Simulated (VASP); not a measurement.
Crystal: BaY.

```
CELL_PARAMETERS angstrom
0.00000 4.10552 4.10552
4.10552 0.00000 4.10552
4.10552 4.10552 0.00000
ATOMIC_POSITIONS crystal
Ba 0.50000 0.50000 0.50000
Ba 0.75000 0.75000 0.75000
Y 0.00000 0.00000 0.00000
Y 0.25000 0.25000 0.25000
```

| Item | Value |
| --- | --- |
| Program | VASP 6.6.1 |
| Task | relaxation of cell and atoms |
| Functional | PBE |
| Potentials or basis | VASP PAW PBE potentials, release 64 (Ba_sv, Y_sv) |
| Cutoff | 600 eV |
| k mesh | 4 × 4 × 4 |
| Occupations | gaussian, width 0.1 eV |
| Spin | no spin polarisation |

At the start: pressure 6.9 GPa; volume 34.60 Å³/atom.

Where does the relaxation end?

Over 3 steps the energy falls by 162.0 meV/atom and the volume is 43.53 Å³/atom (+25.8 %); space group Fd-3m (No. 227, to 0.1 Å) before and after.

Step by step:
```tsv
step	energy change (eV)	largest force (eV/Å)	pressure (GPa)	volume (Å³)
1	0.0000	0.0000	6.89	138.40
2	-0.6437	0.0000	0.42	170.39
3	-0.6478	0.0000	-0.06	174.13
```

Final structure:
```
Ba Y
1.0
     0.00000    4.43214    4.43214
     4.43214    0.00000    4.43214
     4.43214    4.43214    0.00000
Ba Y
2 2
Direct
  0.50000 0.50000 0.50000
  0.75000 0.75000 0.75000
  0.00000 0.00000 0.00000
  0.25000 0.25000 0.25000
```

Caveat: the volume moved by over 15 % at a fixed basis, so the end points are rough.

The PBE cell relaxation behind this (4 atoms in its input) needed 71 s on one MPI rank of Intel Xeon 6975P-C (Granite Rapids). The command was `mpirun -np 1 vasp_std > vasp.out`. The host was shared, so the time is rough.
